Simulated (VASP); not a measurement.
# Ru (Im-3m) in VASP: a series of runs, part 2 of 2

VASP 6.6.1. The steps go on from the part before.

**3. Single point, LDA**

This run uses another cell than the first one, of 13.51 Å³/atom.

INCAR

```
SYSTEM = Ru
PREC = Accurate
ENCUT = 500
EDIFF = 1E-6
ISMEAR = -1
SIGMA = 0.1
LREAL = .FALSE.
LASPH = .TRUE.
NELM = 120
ALGO = Normal
ISIF = 2
LWAVE = .FALSE.
LCHARG = .TRUE.
LELF = .TRUE.
LVHAR = .TRUE.
NBANDS = 13
GGA_COMPAT = .FALSE.
```

KPOINTS

```
regular mesh
0
G
  21 21 21
  0 0 0
```

POSCAR

```
Ru
1.0
   -1.5003506069      1.5003506069      1.5003506069
    1.5003506069     -1.5003506069      1.5003506069
    1.5003506069      1.5003506069     -1.5003506069
Ru
1
Direct
    0.0000000000      0.0000000000      0.0000000000
```

Potentials or basis: VASP PAW LDA potentials, release 64 (Ru_pv).

The run is started by

```console
> cat potpaw_LDA.64/Ru_pv/POTCAR > POTCAR
> mpirun -np 1 vasp_std > vasp.out
```

OUTCAR:

```text
SYSTEM = Ru
   PREC = Accurate
   ENCUT = 500
   EDIFF = 1E-6
   ISMEAR = -1
   LREAL = .FALSE.
   LASPH = .TRUE.
   NELM = 120
   ISIF = 2

 ion  position               nearest neighbor table
   1  0.000  0.000  0.000-

  LATTYP: Found a body centered cubic cell.
 ALAT       =     3.0007012138

  Lattice vectors:

 A1 = (  -1.5003506069,   1.5003506069,   1.5003506069)
 A2 = (   1.5003506069,  -1.5003506069,   1.5003506069)
 A3 = (   1.5003506069,   1.5003506069,  -1.5003506069)

Analysis of symmetry for initial positions (statically):
=====================================================================
 Subroutine PRICEL returns:
 Original cell was already a primitive cell.

 Routine SETGRP: Setting up the symmetry group for a
 body centered cubic supercell.

 Subroutine GETGRP returns: Found 48 space group operations
 (whereof 48 operations were pure point group operations)
 out of a pool of 48 trial point group operations.

The static configuration has the point symmetry O_h .

Analysis of symmetry for dynamics (positions and initial velocities):
=====================================================================
 Subroutine PRICEL returns:
 Original cell was already a primitive cell.

 Routine SETGRP: Setting up the symmetry group for a
 body centered cubic supercell.

 Subroutine GETGRP returns: Found 48 space group operations
 (whereof 48 operations were pure point group operations)
 out of a pool of 48 trial point group operations.

The dynamic configuration has the point symmetry O_h .

 Subroutine INISYM returns: Found 48 space group operations
 (whereof 48 operations are pure point group operations),
 and found     1 'primitive' translations

----------------------------------------------------------------------------------------

                                     Primitive cell

  volume of cell :      13.5095
[... 106 lines left out ...]
     AMIX     =   0.40;   BMIX     =  1.00
     AMIX_MAG =   1.60;   BMIX_MAG =  1.00
  volume/ion in A,a.u.               =      13.51        91.17
  Fermi-wavevector in a.u.,A,eV,Ry     =   1.656678  3.130667 37.342302  2.744582
  Thomas-Fermi vector in A             =   2.744561
   LORBIT       =      0    0 simple, 1 ext, 2 COOP (PROOUT), +10 PAW based schemes
   GGA     = CA    functional components
   LHFCALC =     F    Hartree Fock is set to
   AEXX    =    0.0000 exact exchange contribution
   IVDW    =     0    specifies the selected vdW correction
   LEPSILON=     F    determine dielectric tensor
   LRPA    =     F    only Hartree local field effects (RPA)
 non-spin polarized calculation
  energy-cutoff  :      500.00
  volume of cell :       13.51
 maximum number of plane-waves:       370
   NGX =  9   NGY =  9   NGZ =  9

 number of electron      13.9999994 magnetization

 Free energy of the ion-electron system (eV)
  ---------------------------------------------------
  ext. energy  EPLUGINS =         0.00000000
  ---------------------------------------------------
  free energy    TOTEN  =       -10.04947691 eV

  energy without entropy =       -9.99030558  energy(sigma->0) =      -10.01989125

 E-fermi :  12.9490     XC(G=0): -14.4034

 val. band max:       12.9468653115   @ k =   0.1905   0.0476   0.0476
 cond. band min:      12.9556059498   @ k =   0.3333   0.0952   0.0952
 fundamental gap:      0.0087406382
 Fermi energy:        12.9490098663

 k-point     1 :       0.0000    0.0000    0.0000
  band No.  band energies     occupation
      1     -29.4163      2.00000
      2     -29.4163      2.00000
      3     -29.4163      2.00000
      4       4.7225      2.00000
      5       9.9937      2.00000
      6       9.9937      2.00000
      7       9.9937      2.00000
      8      12.8427      1.48657
      9      12.8427      1.48657
     10      23.0020      0.00000
     11      30.0775      0.00000
     12      30.0775      0.00000
     13      30.0775      0.00000
[... 354 lines left out ...]
  band No.  band energies     occupation
      1     -29.9840      2.00000
      2     -29.5881      2.00000
      3     -29.4526      2.00000
      4       6.8776      2.00000
      5       9.1020      2.00000
      6       9.6546      2.00000
      7      12.1452      1.99935
      8      12.5730      1.95451
      9      13.1567      0.22273
     10      23.0014      0.00000
     11      29.8756      0.00000
     12      30.0074      0.00000
     13      33.1579      0.00000

 [... further k-points ...]
[... 5 lines left out ...]
  --------------------------------------------------------------------------------------
  -------------------------------------------------------------------------------------
  Total        0.0779986      0.0779986      0.0779986      0.0000000      0.0000000      0.0000000
  in kB        9.2503700      9.2503700      9.2503700      0.0000000      0.0000000      0.0000000
  external PRESSURE =       9.2503700 kB  Pullay stress =       0.0000000 kB

 VOLUME and BASIS-vectors are now :
 -----------------------------------------------------------------------------
  energy-cutoff  :      500.00
  volume of cell :       13.51
      direct lattice vectors                 reciprocal lattice vectors
    -1.500350607  1.500350607  1.500350607     0.000000000  0.333255439  0.333255439
     1.500350607 -1.500350607  1.500350607     0.333255439  0.000000000  0.333255439
     1.500350607  1.500350607 -1.500350607     0.333255439  0.333255439  0.000000000

 POSITION                                       TOTAL-FORCE (eV/Angst)
 -----------------------------------------------------------------------------------
      0.00000      0.00000      0.00000        -0.000000      0.000000     -0.000000
 -----------------------------------------------------------------------------------
    total drift:                                0.000000     -0.000000      0.000000

  FREE ENERGIE OF THE ION-ELECTRON SYSTEM (eV)
  ---------------------------------------------------
  free  energy   TOTEN  =       -10.0494769140 eV

  energy  without entropy=       -9.9903055796  energy(sigma->0) =      -10.01989125
```

OSZICAR:

```text
N       E                     dE             d eps       ncg     rms          rms(c)
DAV:   1     0.103437488096E+03    0.10344E+03   -0.81982E+03  7465   0.112E+03
DAV:   2    -0.948498809864E+01   -0.11292E+03   -0.10860E+03  8031   0.321E+02
DAV:   3    -0.106985460277E+02   -0.12136E+01   -0.12072E+01  8376   0.367E+01
DAV:   4    -0.107020901540E+02   -0.35441E-02   -0.35440E-02  8111   0.212E+00
DAV:   5    -0.107021135820E+02   -0.23428E-04   -0.23428E-04  8346   0.156E-01    0.141E+01
DAV:   6    -0.100990054203E+02    0.60311E+00   -0.10161E+00  7656   0.127E+01    0.440E+00
DAV:   7    -0.100548198628E+02    0.44186E-01   -0.68854E-02  8366   0.298E+00    0.136E+00
DAV:   8    -0.100497182068E+02    0.51017E-02   -0.71978E-03  7596   0.117E+00    0.184E-01
DAV:   9    -0.100494667162E+02    0.25149E-03   -0.22434E-04  7781   0.213E-01    0.333E-02
DAV:  10    -0.100494770826E+02   -0.10366E-04   -0.29866E-06  8215   0.194E-02    0.299E-03
DAV:  11    -0.100494769140E+02    0.16853E-06   -0.52795E-07  4018   0.992E-03
   1 F= -.10049477E+02 E0= -.10019891E+02  d E =-.591713E-01
```

It took 37 s on 1 thread of Intel Xeon 8481C, shared host; peak memory 0.16 GiB.

What came out:

| Quantity | Value |
| --- | --- |
| Free energy | -10.0495 eV |
| Pressure | 0.9 GPa |
| Band gap on the k mesh | zero (bands 7 and 8 overlap by 3.61 eV) |

**4. Relaxation of cell and atoms, LDA**

This run uses another cell than the first one, of 13.09 Å³/atom.

INCAR

```
SYSTEM = Ru
ALGO     = Normal         ! electronic algorithm
EDIFF    = 1E-7           ! SCF threshold, eV
EDIFFG   = -0.005         ! ionic threshold
ENCUT    = 500            ! plane-wave cutoff, eV
GGA_COMPAT= .False.      
IBRION   = 2              ! ionic algorithm
ISIF     = 3              ! what is computed and relaxed
ISMEAR   = -1             ! smearing method
LASPH    = .True.         ! aspherical terms in the spheres
LCHARG   = .False.        ! write CHGCAR
LREAL    = .False.        ! projectors in reciprocal space
LWAVE    = .False.        ! write WAVECAR
NELM     = 120            ! most SCF steps
NELMIN   = 4            
NSW      = 60             ! ionic steps
PREC     = Accurate       ! precision mode
SIGMA    = 0.1            ! smearing width, eV
```

KPOINTS

```
k-points
0
Gamma
  21 21 21
  0 0 0
```

POSCAR

```
Ru
1.0
   -1.4845828241      1.4845828241      1.4845828241
    1.4845828241     -1.4845828241      1.4845828241
    1.4845828241      1.4845828241     -1.4845828241
Ru
1
Direct
    0.0000000000      0.0000000000      0.0000000000
```

Potentials or basis: VASP PAW LDA potentials, release 64 (Ru_pv).

The run is started by

```console
> cat potpaw_LDA.64/Ru_pv/POTCAR > POTCAR
> mpirun -np 1 vasp_std > vasp.out
```

OUTCAR:

```text
SYSTEM = Ru
   EDIFF = 1E-7
   EDIFFG = -0.005
   ENCUT = 500
   IBRION = 2
   ISIF = 3
   ISMEAR = -1
   LASPH = .True.
   LREAL = .False.
   NELM = 120
   NELMIN = 4
   NSW = 60
   PREC = Accurate

 ion  position               nearest neighbor table
   1  0.000  0.000  0.000-

  LATTYP: Found a body centered cubic cell.
 ALAT       =     2.9691656482

  Lattice vectors:

 A1 = (  -1.4845828241,   1.4845828241,   1.4845828241)
 A2 = (   1.4845828241,  -1.4845828241,   1.4845828241)
 A3 = (   1.4845828241,   1.4845828241,  -1.4845828241)

Analysis of symmetry for initial positions (statically):
=====================================================================
 Subroutine PRICEL returns:
 Original cell was already a primitive cell.

[... 285 lines left out ...]
 cond. band min:      12.9017637017   @ k =   0.3333   0.0952   0.0952
 fundamental gap:      0.0079969954
 Fermi energy:        12.8954576975

 k-point     1 :       0.0000    0.0000    0.0000
  band No.  band energies     occupation
      1     -29.4687      2.00000
      2     -29.4687      2.00000
      3     -29.4687      2.00000
      4       4.6866      2.00000
      5       9.9524      2.00000
      6       9.9524      2.00000
      7       9.9524      2.00000
      8      12.7902      1.48268
      9      12.7902      1.48268
     10      22.9513      0.00000
     11      30.0226      0.00000
[... 309 lines left out ...]
 k-point    24 :       0.1905    0.0952   -0.0000
  band No.  band energies     occupation
      1     -30.0311      2.00000
      2     -29.6390      2.00000
      3     -29.5047      2.00000
      4       6.8385      2.00000
      5       9.0646      2.00000
      6       9.6140      2.00000
      7      12.0960      1.99933
      8      12.5208      1.95390
      9      13.1024      0.22428
     10      22.9509      0.00000
     11      29.8059      0.00000

 [... further k-points ...]
[... 5 lines left out ...]
  --------------------------------------------------------------------------------------
  -------------------------------------------------------------------------------------
  Total       -0.0019854     -0.0019854     -0.0019854      0.0000000      0.0000000      0.0000000
  in kB       -0.2347905     -0.2347905     -0.2347905      0.0000000      0.0000000      0.0000000
  external PRESSURE =      -0.2347905 kB  Pullay stress =       0.0000000 kB
[... 16 lines left out ...]
  FREE ENERGIE OF THE ION-ELECTRON SYSTEM (eV)
  ---------------------------------------------------
  free  energy   TOTEN  =       -10.0493139188 eV

  energy  without entropy=       -9.9898505933  energy(sigma->0) =      -10.01958226

 reached required accuracy - stopping structural energy minimisation
```

Wall time 83 s (1 thread of Intel Xeon 8481C, shared host); peak memory 0.16 GiB.

Results:

```
Free energy                           : -10.0493 eV
Relaxed volume                        : 13.55 Å³/atom
Relaxed cell                          : a = 2.601 Å, b = 2.601 Å, c = 2.601 Å, α = 109.47°, β = 109.47°, γ = 109.47°
Space group after relaxing (to 0.1 Å) : Im-3m (No. 229)
Energy gained by relaxing             : 17.1 meV/atom
Ionic steps                           : 4
Pressure after relaxing               : 0.0 GPa
Band gap on the k mesh                : zero (bands 7 and 8 overlap by 3.60 eV)
```

The path:
```csv
step,energy change (eV),largest force (eV/Å),pressure (GPa),volume (Å³)
1,0.0000,0.0000,12.32,13.09
2,0.1288,0.0000,-27.32,15.09
3,-0.0170,0.0000,-0.54,13.57
4,-0.0171,0.0000,-0.02,13.55
```

Final structure:
```
Ru
1.0
    -1.50178    1.50178    1.50178
     1.50178   -1.50178    1.50178
     1.50178    1.50178   -1.50178
Ru
1
Direct
  0.00000 0.00000 0.00000
```

Levels at points of the mesh, in eV from the Fermi level:
```
           k point  band 4  band 5  band 6  band 7  band 8  band 9  band 10  band 11
(0.00, 0.00, 0.00)   -8.21   -2.94   -2.94   -2.94   -0.11   -0.11    10.06    17.13
```

**5. Summary**

| task | cell | gap on the mesh (eV) | pressure (GPa) |
| --- | --- | --- | --- |
| single point | a = 2.200 Å, angles 109.5°, 1 atom | none | 522.2 |
| single point | a = 2.599 Å, angles 109.5°, 1 atom | none | 0.9 |
| relaxation of cell and atoms | relaxed from a = 2.571 Å, angles 109.5°, 1 atom | none | 0.0 |

Alike in all rows: level LDA; potentials or basis VASP PAW LDA potentials, release 64 (Ru_pv); no spin polarisation; k mesh 21 × 21 × 21; cutoff (eV) 500; smearing fermi-dirac 0.1 eV.

Caveats: the cell stands under pressure (at least some runs).

Total energies depend on the potentials used, so only differences within one code and one set of settings carry meaning.
